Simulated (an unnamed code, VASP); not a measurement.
**One calculation of LiH, two programs**

```xyz
12
Lattice="1.9896 -1.9896 0.0000 1.9896 0.0000 -1.9896 9.6903 9.6903 9.6903" Properties=species:S:1:pos:R:3 pbc="T T T"
Li    4.9739    0.9948    2.9844
Li    2.9844    0.9948    0.9948
Li    6.9635    2.9844    2.9844
Li   10.9426    4.9739    4.9739
Li    6.9635    4.9739    4.9739
Li    2.9844   -0.9948   -0.9948
H     4.9739    0.9948    0.9948
H     0.9948    0.9948    0.9948
H     4.9739    2.9844    2.9844
H     8.9531    4.9739    4.9739
H     8.9531    2.9844    2.9844
H     8.9531    6.9635    6.9635
```

Alike in both runs: task single point; functional PBEsol; k mesh 9 × 9 × 2; occupations gaussian, width 0.05 eV; no spin polarisation.

```csv
,VASP,unnamed code
version,VASP 6.6.1,unnamed code
potentials or method,"VASP PAW PBE potentials, release 64 (Li_sv, H)","scalar-relativistic, plane waves, PAW"
plane-wave cutoff (eV),520,420
valence electrons in the cell,24,24
```

|  | VASP | unnamed code | unnamed code less VASP |
| --- | --- | --- | --- |
| gap on the k mesh at the Fermi level (eV) | none | none | - |
| rms of the force components (eV/Å) | 0.183 | 0.183 | -0.0003 |

VASP's potentials were made for PBE, not for PBEsol. Atom by atom the forces differ by 0.001 eV/Å (rms over components). A gap of «none» marks a metal or a gap that the smearing closes.

Noted on VASP's run: the cutoff is under 1.25 times that of the potentials, so the pressure is a little rough.

How long it took:

|  | VASP | unnamed code |
| --- | --- | --- |
| wall time | not given | 3.8 s |
| run on | 1 core | 2 threads |
| processor | Intel Xeon Platinum 8488C (Sapphire Rapids) | Intel Xeon at 2.6 GHz (Ice Lake) |
| launch command | `mpirun -np 1 vasp_std > vasp.out` | `dft run input.yaml --threads 2 --pin off --max-ram 5120MiB --backend cpu --events-out ev --progress --plain --runs-dir out` |

Each time is that of a single run on a host shared with other jobs, which can slow it. A time includes anything else that the run computed. The unnamed code was a development build.
